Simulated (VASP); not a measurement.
C:

```
C
1.0
     1.22805   -2.12706    0.00000
     1.22805    2.12706    0.00000
     0.00000    0.00000    7.17327
C
4
Direct
  0.08338 0.91662 0.75314
  0.58338 0.41662 0.24686
  0.91662 0.08338 0.24686
  0.41662 0.58338 0.75314
```

Base run:

- Program: VASP 6.6.1
- Functional: LDA
- Potentials or basis: VASP PAW LDA potentials, release 64 (C)
- Cutoff: 600 eV
- k mesh: 9 × 9 × 3
- Occupations: gaussian, width 0.1 eV
- Spin: no spin polarisation

Its results: pressure -3.6 GPa; largest force 0.028 eV/Å.

Problem. After a change of settings the same cell gave: pressure -3.0 GPa; largest force 0.018 eV/Å. Which change was it?
A. k mesh from 9 × 9 × 3 to 3 × 3 × 1
B. k mesh from 9 × 9 × 3 to 1 × 1 × 1
C. k mesh from 9 × 9 × 3, through Γ to 6 × 6 × 1, shifted

Solution. C.

Caveats: some runs use coarse meshes; the cell stands under tension (at least some runs).

Run times: 12 timed runs behind this (LDA single point; inputs of 4 atoms) needed 3.1 to 36 s of wall time each (median 13 s), on one MPI rank of Intel Xeon Platinum 8488C (Sapphire Rapids). The hosts were shared with other jobs.
